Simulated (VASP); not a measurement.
# MnHg (P4/mmm) in VASP: further runs

Runs on MnHg. Level: PBE. Tasks: single point.

Program: VASP 6.6.1. These are calculated values, not measurements. Logs are shortened: lines on timing, memory, paths and dates and some standing lists are left out, and cuts for length are marked.

### Step 1. The cell of the first run

It takes space group P4/mmm (No. 123, tetragonal). Conventional cell: a = 3.288 Å, b = 3.288 Å, c = 3.313 Å, α = 90.00°, β = 90.00°, γ = 90.00°. Within 3.8 Å of Hg (site symmetry 4/mmm) lie 8 Mn at 2.85 Å and 6 Hg at 3.29 to 3.31 Å. Mn (site symmetry 4/mmm) has 8 Hg at 2.85 Å and 6 Mn at 3.29 to 3.31 Å within 3.8 Å.

### Step 2. Single point, PBE, collinear spin, ferromagnetic start

Contents of INCAR:

```
SYSTEM = MnHg
ALGO = Normal ; EDIFF = 1E-6
ENCUT = 500 ; GGA = PE
GGA_COMPAT = .False. ; ISIF = 2
ISMEAR = -1 ; ISPIN = 2
LASPH = .True. ; LCHARG = .False.
LMAXMIX = 4 ; LORBIT = 11
LREAL = .False. ; LWAVE = .False.
MAGMOM = 0 4.5 ; NBANDS = 24
NELM = 200 ; PREC = Accurate
SIGMA = 0.1
```

Contents of KPOINTS:

```
k-points
0
Gamma
  4 4 4
  0 0 0
```

Contents of POSCAR:

```
MnHg
1.0
    3.2880000000      0.0000000000      0.0000000000
    0.0000000000      3.2880000000      0.0000000000
    0.0000000000      0.0000000000      3.3130000000
Hg Mn
1 1
Direct
    0.0000000000      0.0000000000      0.0000000000
    0.5000000000      0.5000000000      0.5000000000
```

Potentials or basis: VASP PAW PBE potentials, release 64 (Hg, Mn_pv).

The run is started by

```
$ cat potpaw_PBE.64/Hg/POTCAR potpaw_PBE.64/Mn_pv/POTCAR > POTCAR
$ mpirun -np 1 vasp_std > vasp.out
```

OUTCAR:

```text
SYSTEM = MnHg
   EDIFF = 1E-6
   ENCUT = 500
   GGA = PE
   ISIF = 2
   ISMEAR = -1
   ISPIN = 2
   LASPH = .True.
   LORBIT = 11
   LREAL = .False.
   NELM = 200
   PREC = Accurate

 ion  position               nearest neighbor table
   1  0.000  0.000  0.000-   2 2.85   2 2.85   2 2.85   2 2.85   2 2.85   2 2.85   2 2.85   2 2.85

   2  0.500  0.500  0.500-   1 2.85   1 2.85   1 2.85   1 2.85   1 2.85   1 2.85   1 2.85   1 2.85

  LATTYP: Found a simple tetragonal cell.
 ALAT       =     3.2880000000
 C/A-ratio  =     1.0076034063

  Lattice vectors:

 A1 = (   3.2880000000,   0.0000000000,   0.0000000000)
 A2 = (   0.0000000000,   3.2880000000,   0.0000000000)
 A3 = (   0.0000000000,   0.0000000000,   3.3130000000)

Analysis of symmetry for initial positions (statically):
=====================================================================
 Subroutine PRICEL returns:
 Original cell was already a primitive cell.

 Routine SETGRP: Setting up the symmetry group for a
 simple tetragonal supercell.

 Subroutine GETGRP returns: Found 16 space group operations
 (whereof 16 operations were pure point group operations)
 out of a pool of 16 trial point group operations.

The static configuration has the point symmetry D_4h.

Analysis of symmetry for dynamics (positions and initial velocities):
=====================================================================
 Subroutine PRICEL returns:
 Original cell was already a primitive cell.

 Routine SETGRP: Setting up the symmetry group for a
 simple tetragonal supercell.

 Subroutine GETGRP returns: Found 16 space group operations
 (whereof 16 operations were pure point group operations)
 out of a pool of 16 trial point group operations.

The dynamic configuration has the point symmetry D_4h.

Analysis of structural, dynamic, and magnetic symmetry:
=====================================================================
 Subroutine PRICEL returns:
 Original cell was already a primitive cell.

 Routine SETGRP: Setting up the symmetry group for a
 simple tetragonal supercell.

 Subroutine GETGRP returns: Found 16 space group operations
 (whereof 16 operations were pure point group operations)
 out of a pool of 16 trial point group operations.

The overall configuration has the point symmetry D_4h.

 Subroutine INISYM returns: Found 16 space group operations
 (whereof 16 operations are pure point group operations),
 and found     1 'primitive' translations

----------------------------------------------------------------------------------------

                                     Primitive cell

  volume of cell :      35.8167

  direct lattice vectors                    reciprocal lattice vectors
     3.288000000  0.000000000  0.000000000     0.304136253  0.000000000  0.000000000
     0.000000000  3.288000000  0.000000000     0.000000000  0.304136253  0.000000000
     0.000000000  0.000000000  3.313000000     0.000000000  0.000000000  0.301841232

  length of vectors
     3.288000000  3.288000000  3.313000000     0.304136253  0.304136253  0.301841232

  position of ions in fractional coordinates (direct lattice)
     0.000000000  0.000000000  0.000000000
     0.500000000  0.500000000  0.500000000

  ion indices of the primitive-cell ions
   primitive index   ion index
                 1           1
                 2           2

----------------------------------------------------------------------------------------

 KPOINTS: k-points

Automatic generation of k-mesh.
 Grid dimensions read from file:
 generate k-points for:    4    4    4

 Generating k-lattice:

  Cartesian coordinates                     Fractional coordinates (reciprocal lattice)
     0.076034063  0.000000000  0.000000000     0.250000000  0.000000000  0.000000000
     0.000000000  0.076034063  0.000000000     0.000000000  0.250000000  0.000000000
     0.000000000  0.000000000  0.075460308     0.000000000  0.000000000  0.250000000

  Length of vectors
     0.076034063  0.076034063  0.075460308

  Shift w.r.t. Gamma in fractional coordinates (k-lattice)
     0.000000000  0.000000000  0.000000000

 Subroutine IBZKPT returns following result:
 ===========================================

 Found     18 irreducible k-points:

 Following reciprocal coordinates:
            Coordinates               Weight
  0.000000  0.000000  0.000000      1.000000
  0.250000  0.000000  0.000000      4.000000
  0.500000  0.000000  0.000000      2.000000
  0.250000  0.250000  0.000000      4.000000
  0.500000  0.250000  0.000000      4.000000
  0.500000  0.500000  0.000000      1.000000
[... 10 lines left out ...]
  0.500000  0.250000  0.500000      4.000000
  0.500000  0.500000  0.500000      1.000000
   k-points           NKPTS =     18   k-points in BZ     NKDIM =     18   number of bands    NBANDS=     24
   number of dos      NEDOS =    301   number of ions     NIONS =      2
   total plane-waves  NPLWV =  13824
   dimension x,y,z NGX =    24 NGY =   24 NGZ =   24
   dimension x,y,z NGXF=    48 NGYF=   48 NGZF=   48
   ions per type =               1   1
   NGX,Y,Z   is equivalent  to a cutoff of  12.13, 12.13, 12.04 a.u.
   NGXF,Y,Z  is equivalent  to a cutoff of  24.27, 24.27, 24.09 a.u.
 SYSTEM =  MnHg
   PREC   = accura    normal or accurate (medium, high low for compatibility)
   ISTART =      0    job   : 0-new  1-cont  2-samecut
   ICHARG =      2    charge: 1-file 2-atom 10-const
   ISPIN  =      2    spin polarized calculation?
   LNONCOLLINEAR =      F non collinear calculations
   LSORBIT =      F    spin-orbit coupling
   LASPH  =      T    aspherical Exc in radial PAW
   ENCUT  =  500.0 eV  36.75 Ry    6.06 a.u.   5.99  5.99  6.04*2*pi/ulx,y,z
   NELM   =    200;   NELMIN=  2; NELMDL= -5     # of ELM steps
   EDIFF  = 0.1E-05   stopping-criterion for ELM
   LREAL  =      F    real-space projection
   EDIFFG = 0.1E-04   stopping-criterion for IOM
   NSW    =      0    number of steps for IOM
   IBRION =     -1    ionic relax: 0-MD 1-quasi-New 2-CG
   NFREE  =      0    steps in history (QN), initial steepest desc. (CG)
   ISIF   =      2    stress and relaxation
   ISYM   =      2    0-nonsym 1-usesym 2-fastsym
   POTIM  = 0.5000    time-step for ionic-motion
   TEBEG  =    0.0;   TEEND  =   0.0 temperature during run
   PSTRESS=    0.0 pullay stress
   NELECT =      25.0000    total number of electrons
   NUPDOWN=      -1.0000    fix difference up-down
   EMIN   =  10.00;   EMAX   =-10.00  energy-range for DOS
   EFERMI =   0.00;   METHOD = LEGACY
   ISMEAR =    -1;   SIGMA  =   0.10  broadening in eV -4-tet -1-fermi 0-gaus
   EFERMI_NEDOS =   21; number of points for ismear=-14 and -15
   IALGO  =     38    algorithm
   IMIX   =      4    mixing-type and parameters
     AMIX     =   0.40;   BMIX     =  1.00
     AMIX_MAG =   1.60;   BMIX_MAG =  1.00
  volume/ion in A,a.u.               =      17.91       120.85
  Fermi-wavevector in a.u.,A,eV,Ry     =   1.452200  2.744260 28.693127  2.108885
  Thomas-Fermi vector in A             =   2.569610
   LORBIT       =     11    0 simple, 1 ext, 2 COOP (PROOUT), +10 PAW based schemes
   GGA     = PE    functional components
   LHFCALC =     F    Hartree Fock is set to
   AEXX    =    0.0000 exact exchange contribution
   IVDW    =     0    specifies the selected vdW correction
   LEPSILON=     F    determine dielectric tensor
   LRPA    =     F    only Hartree local field effects (RPA)
 spin polarized calculation
  energy-cutoff  :      500.00
  volume of cell :       35.82
 maximum number of plane-waves:       922
 NGX is ok and might be reduce to    24

 number of electron      24.9999979 magnetization       3.7180382

 Free energy of the ion-electron system (eV)
  ---------------------------------------------------
  ext. energy  EPLUGINS =         0.00000000
  ---------------------------------------------------
  free energy    TOTEN  =        -8.52383660 eV

  energy without entropy =       -8.47625220  energy(sigma->0) =       -8.50004440

 E-fermi :   5.6823     XC(G=0): -11.7733

 val. band max:        5.6509301962   @ k =   0.5000   0.0000   0.0000
 cond. band min:       5.7907455201   @ k =   0.5000   0.0000   0.2500
 fundamental gap:      0.1398153240
 Fermi energy:         5.6823061735

 spin component 1

 k-point     1 :       0.0000    0.0000    0.0000
  band No.  band energies     occupation
      1     -44.2309      1.00000
      2     -44.2253      1.00000
      3     -44.2253      1.00000
      4      -4.0746      1.00000
      5      -2.7012      1.00000
      6      -2.6880      1.00000
[... 16 lines left out ...]
     23      22.8765      0.00000
     24      26.7252      0.00000
[... 435 lines left out ...]
      1     -44.2445      1.00000
      2     -44.2407      1.00000
      3     -44.2407      1.00000
      4      -2.5307      1.00000
      5      -2.5130      1.00000
      6      -2.5130      1.00000
[... 16 lines left out ...]
     23      32.7403      0.00000
     24      32.8846      0.00000
 Fermi energy:         5.6823061735

 spin component 2

 k-point     1 :       0.0000    0.0000    0.0000
  band No.  band energies     occupation
      1     -40.3469      1.00000
      2     -40.3407      1.00000
      3     -40.3407      1.00000
      4      -3.8978      1.00000
      5      -2.7029      1.00000
      6      -2.6888      1.00000
[... 16 lines left out ...]
     23      22.8705      0.00000
     24      27.6199      0.00000
[... 436 lines left out ...]
      2     -40.3595      1.00000
      3     -40.3595      1.00000
      4      -2.5048      1.00000
      5      -2.4885      1.00000
      6      -2.4885      1.00000
[... 16 lines left out ...]
     23      32.6442      0.00000
     24      32.7755      0.00000

------------------------ aborting loop because EDIFF is reached ----------------------------------------

  FORCE on cell =-STRESS in cart. coord.  units (eV):
  Direction    XX          YY          ZZ          XY          YZ          ZX
  --------------------------------------------------------------------------------------
  -------------------------------------------------------------------------------------
  Total        0.2118464      0.2118464      0.2216654      0.0000000      0.0000000      0.0000000
  in kB        9.4764697      9.4764697      9.9157006      0.0000000      0.0000000      0.0000000
  external PRESSURE =       9.6228800 kB  Pullay stress =       0.0000000 kB

 VOLUME and BASIS-vectors are now :
 -----------------------------------------------------------------------------
  energy-cutoff  :      500.00
  volume of cell :       35.82
      direct lattice vectors                 reciprocal lattice vectors
     3.288000000  0.000000000  0.000000000     0.304136253  0.000000000  0.000000000
     0.000000000  3.288000000  0.000000000     0.000000000  0.304136253  0.000000000
     0.000000000  0.000000000  3.313000000     0.000000000  0.000000000  0.301841232

 POSITION                                       TOTAL-FORCE (eV/Angst)
 -----------------------------------------------------------------------------------
      0.00000      0.00000      0.00000         0.000000      0.000000      0.000000
      1.64400      1.64400      1.65650         0.000000      0.000000      0.000000
 -----------------------------------------------------------------------------------
    total drift:                                0.000000      0.000000     -0.000000

  FREE ENERGIE OF THE ION-ELECTRON SYSTEM (eV)
  ---------------------------------------------------
  free  energy   TOTEN  =        -8.5238365965 eV

  energy  without entropy=       -8.4762522020  energy(sigma->0) =       -8.50004440

 total charge

# of ion       s       p       d       tot
------------------------------------------
    1        0.806   0.523   9.263  10.592
    2        0.248   6.170   5.021  11.440
--------------------------------------------------
tot          1.054   6.693  14.284  22.032

 magnetization (x)

# of ion       s       p       d       tot
------------------------------------------
    1       -0.054  -0.066   0.046  -0.074
    2        0.028   0.008   3.643   3.679
--------------------------------------------------
tot         -0.026  -0.057   3.689   3.605
```

Wall time 29 s (1 thread of AMD EPYC 7R43 (Zen 3), shared host); peak memory 0.13 GiB.

Results:

```
Free energy                                           : -8.5238 eV
Pressure                                              : 1.0 GPa
Net moment                                            : 3.72 μB per cell
Site moments                                          : Hg -0.07; Mn +3.68 μB
Valence electrons inside the program's atomic spheres : Hg 10.59; Mn 11.44
```

Levels at points of the mesh, in eV from the Fermi level:
Spin up:
| k point | band 11 | band 12 | band 13 | band 14 | band 15 | band 16 | band 17 | band 18 |
| --- | --- | --- | --- | --- | --- | --- | --- | --- |
| (0.00, 0.00, 0.00) | -2.73 | -1.85 | -1.85 | -1.85 | 4.82 | 5.04 | 5.04 | 8.84 |
| (0.50, 0.00, 0.00) | -3.11 | -2.60 | -2.58 | -2.07 | -1.33 | 10.11 | 10.30 | 10.74 |
| (0.50, 0.50, 0.00) | -1.88 | -1.88 | -1.76 | -1.66 | -1.66 | 0.84 | 3.11 | 11.80 |
| (0.00, 0.00, 0.50) | -3.12 | -2.57 | -2.57 | -2.06 | -1.39 | 10.23 | 10.23 | 10.84 |
| (0.50, 0.00, 0.50) | -1.88 | -1.87 | -1.78 | -1.71 | -1.69 | 0.81 | 3.04 | 11.93 |
| (0.50, 0.50, 0.50) | -3.61 | -1.76 | -1.74 | 0.50 | 4.23 | 4.23 | 4.29 | 4.69 |
Spin down:
| k point | band 9 | band 10 | band 11 | band 12 | band 13 | band 14 |
| --- | --- | --- | --- | --- | --- | --- |
| (0.00, 0.00, 0.00) | -7.14 | 0.33 | 0.35 | 1.57 | 1.57 | 1.59 |
| (0.50, 0.00, 0.00) | -5.02 | -4.52 | -0.03 | 0.45 | 0.50 | 1.37 |
| (0.50, 0.50, 0.00) | -3.49 | -1.45 | -1.45 | 0.54 | 1.39 | 1.39 |
| (0.00, 0.00, 0.50) | -5.11 | -4.56 | -0.05 | 0.49 | 0.49 | 1.40 |
| (0.50, 0.00, 0.50) | -3.56 | -1.50 | -1.49 | 0.50 | 1.40 | 1.41 |
| (0.50, 0.50, 0.50) | -1.60 | -1.60 | -1.60 | 0.35 | 1.97 | 1.99 |

Caveat: the k points lie up to 0.48 Å⁻¹ apart; spin-orbit coupling is left out, which moves the levels of the heavy elements.

(Part 1 of 2 ends here.)
